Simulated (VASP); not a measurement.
Write the native input for VASP 6.6.1 that does the following.

```
Task                   : single point
Functional             : PBE
Potentials or basis    : VASP PAW PBE potentials, release 64 (W_sv, O)
Cutoff                 : 520 eV
k mesh                 : 14 × 14 × 14
Occupations            : gaussian, width 0.1 eV
Spin                   : no spin polarisation
Hubbard terms          : W d U = 6.2 eV
Dipole correction      : no
Further INCAR settings : ALGO = Normal; EDIFF = 1e-06; NBANDS = 17
```

The structure of WO lies in POSCAR:

```
WO
1.0
    3.0939744924      0.0000000000      0.0000000000
    0.0000000000      3.0939744924      0.0000000000
    0.0000000000      0.0000000000      3.0939744924
W O
1 1
Direct
    0.0000000000      0.0000000000      0.0000000000
    0.5000000000      0.5000000000      0.5000000000
```

The input as run:

INCAR

```
PREC = Accurate ; ENCUT = 520
EDIFF = 1E-6 ; ISMEAR = 0
SIGMA = 0.1 ; LREAL = False
LASPH = True ; NELM = 150
ALGO = Normal ; ISIF = 2
LWAVE = False ; LCHARG = False
LMAXMIX = 4 ; LDAU = True
LDAUTYPE = 2 ; LDAUL = 2 -1
LDAUU = 6.2 0 ; LDAUJ = 0 0
LDAUPRINT = 1 ; GGA = PE
NBANDS = 17
```

KPOINTS

```
Automatic mesh
0
Gamma
  14 14 14
```

Potentials or basis: VASP PAW PBE potentials, release 64 (W_sv, O).

Command:

```sh
$ cat potpaw_PBE.64/W_sv/POTCAR potpaw_PBE.64/O/POTCAR > POTCAR
$ mpirun -np 1 vasp_std > vasp.out
```

Results of the run:

```yaml
Pressure: -27.2 GPa
Band_gap_on_the_k_mesh: zero (bands 10 and 11 overlap by 4.88 eV)
```

Caveat: the cell stands under tension; spin-orbit coupling is left out, which moves the levels of the heavy elements; U without spin polarisation on a metal has little footing.

It took 49 s on 1 thread of Intel(R) Xeon(R) Platinum 8259CL CPU @ 2.50GHz (Skylake/Cascade Lake), on a shared host, peak memory 0.18 GiB.
